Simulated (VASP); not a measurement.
Input of a VASP 6.6.1 run:

Contents of POSCAR:

```
TiAl
1.0
    0.0000000000     -3.1713456453      0.0000000000
    0.0000000000      0.0000000000     -3.1713456453
    9.5140369359      0.0000000000      0.0000000000
Ti Al
3 3
Direct
    1.0000000000      0.0000000000      0.0000000000
    1.0000000000      0.0000000000      0.3333333333
    1.0000000000      0.0000000000      0.6666666667
    0.5000000000      0.5000000000      0.1666666667
    0.5000000000      0.5000000000      0.5000000000
    0.5000000000      0.5000000000      0.8333333333
```

INCAR.step1

```
SYSTEM = TiAl
PREC = Accurate
ENCUT = 520
ISMEAR = 0
SIGMA = 0.15
LREAL = .FALSE.
LASPH = .TRUE.
NELM = 60
NBANDS = 32
GGA = PE
ALGO = Normal
EDIFF = 1E-4
LWAVE = .TRUE.
LCHARG = .FALSE.
```

Contents of INCAR.step2:

```
SYSTEM = TiAl
PREC = Accurate
ENCUT = 520
EDIFF = 1E-6
ISMEAR = 0
SIGMA = 0.15
LREAL = .FALSE.
LASPH = .TRUE.
NELM = 60
ALGO = Normal
ISIF = 2
LWAVE = .FALSE.
LCHARG = .TRUE.
METAGGA = R2SCAN
LMIXTAU = .TRUE.
LELF = .TRUE.
LVHAR = .TRUE.
NBANDS = 32
ISTART = 1
```

Contents of KPOINTS:

```
Automatic mesh
0
G
  19 19 7
  0 0 0
```

Potentials or basis: VASP PAW PBE potentials, release 64 (Ti_sv, Al).

Run with:

```bash
$ cat potpaw_PBE.64/Ti_sv/POTCAR potpaw_PBE.64/Al/POTCAR > POTCAR
$ cp INCAR.step1 INCAR
$ mpirun -np 1 vasp_std > vasp.out
$ cp INCAR.step2 INCAR
$ mpirun -np 1 vasp_std > vasp.out
```

Question: Estimate the band gap on the k mesh.

Answer: Zero (an odd number of electrons rules out a gap without spin polarisation).

Question: Predict the pressure.

Answer: 0.3 GPa.

Caveat: the PAW data sets were made with another functional, which shifts forces and pressure a little.

Time and hardware: the r2SCAN single point behind this (6 atoms in its input) needed 36 min (wall time) on one MPI rank of virtual AMD Turin. The host was shared, so the time is rough.
